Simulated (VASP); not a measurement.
Here is a VASP 6.6.1 calculation.

File INCAR:

```
PREC = Accurate
ENCUT = 520
EDIFF = 1E-6
ISMEAR = 0
SIGMA = 0.03
LREAL = F
LASPH = T
NELM = 120
ALGO = Normal
ISIF = 2
LWAVE = F
LCHARG = T
GGA = PE
LELF = T
LVHAR = T
NBANDS = 34
GGA_COMPAT = F
```

Contents of KPOINTS:

```
Automatic mesh
0
Gamma
  8 8 4
```

Contents of POSCAR:

```
SrMgSO
1.0
    3.6734772225      0.0000000000      0.0000000000
    0.0000000000      3.6734772225      0.0000000000
    0.0000000000      0.0000000000     10.3825871715
Sr O Mg S
2 2 2 2
Direct
    0.0000000000      0.0000000000      0.0045351729
    0.5000000000      0.5000000000      0.2456472337
    0.5000000000      0.5000000000     -0.0082402497
    0.0000000000      1.0000000000      0.2584226563
    1.0000000000      1.0000000000      0.4811843955
    0.5000000000      0.5000000000      0.7689980111
    0.5000000000      0.5000000000      0.5120604134
    1.0000000000      1.0000000000      0.7381219932
```

Potentials or basis: VASP PAW PBE potentials, release 64 (Sr_sv, O, Mg, S).

Run with:

```console
$ cat potpaw_PBE.64/Sr_sv/POTCAR potpaw_PBE.64/O/POTCAR potpaw_PBE.64/Mg/POTCAR potpaw_PBE.64/S/POTCAR > POTCAR
$ mpirun -np 1 vasp_std > vasp.out
```

(1) What does it give for the pressure?

(2) Estimate the largest force.

(3) Predict the band gap on the k mesh.

Answers

(1) 0.9 GPa.

(2) 0.038 eV/Å.

(3) 2.78 eV, direct.

Cost: the PBE single point behind this (8 atoms in its input) needed 6.7 min of wall time on one MPI rank of Intel Xeon 8259CL. The host was shared with other jobs.
